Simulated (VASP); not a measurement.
Set up this calculation in VASP 6.6.1, as the native input.

```
Task                   : single point
Functional             : PBEsol
Potentials or basis    : VASP PAW PBE potentials, release 64 (Mg, Se)
Cutoff                 : 600 eV
k mesh                 : 4 × 4 × 4
Occupations            : gaussian, width 0.01 eV
Spin                   : no spin polarisation
Dipole correction      : no
Further INCAR settings : ALGO = Normal; EDIFF = 1e-06; NBANDS = 11
```

The structure of MgSe (gw) lies in POSCAR:

```
MgSe
1.0
    0.0144009221      2.9838156926      2.9464062574
    2.9838156926      0.0144009221      2.9464062574
    2.9982166146      2.9982166146     -0.0000000001
Mg Se
1 1
Direct
    0.0009865522      0.0009865522     -0.0009865522
    0.2490134478      0.2490134478      0.2509865522
```

One way to write it, as run:

INCAR

```
SYSTEM = MgSe
  PREC = Accurate
  ENCUT = 600
  EDIFF = 1E-6
  ISMEAR = 0
  SIGMA = 0.01
  LREAL = .FALSE.
  LASPH = .TRUE.
  NELM = 120
  ALGO = Normal
  ISIF = 2
  LWAVE = .FALSE.
  LCHARG = .FALSE.
  GGA = PS
  NBANDS = 11
  GGA_COMPAT = .FALSE.
```

KPOINTS

```
regular mesh
0
G
  4 4 4
  0 0 0
```

Potentials or basis: VASP PAW PBE potentials, release 64 (Mg, Se).

Command:

```bash
$ cat potpaw_PBE.64/Mg/POTCAR potpaw_PBE.64/Se/POTCAR > POTCAR
$ mpirun -np 1 vasp_std > vasp.out
```

It gave:

- Pressure: 0.0 GPa
- Band gap on the k mesh: 2.48 eV, direct

Caveat: the k points lie up to 0.46 Å⁻¹ apart; the PAW data sets were made with another functional, which shifts forces and pressure a little.

Wall time 24 s on 1 thread of AMD EPYC 7R13, on a shared host, peak memory 0.18 GiB.
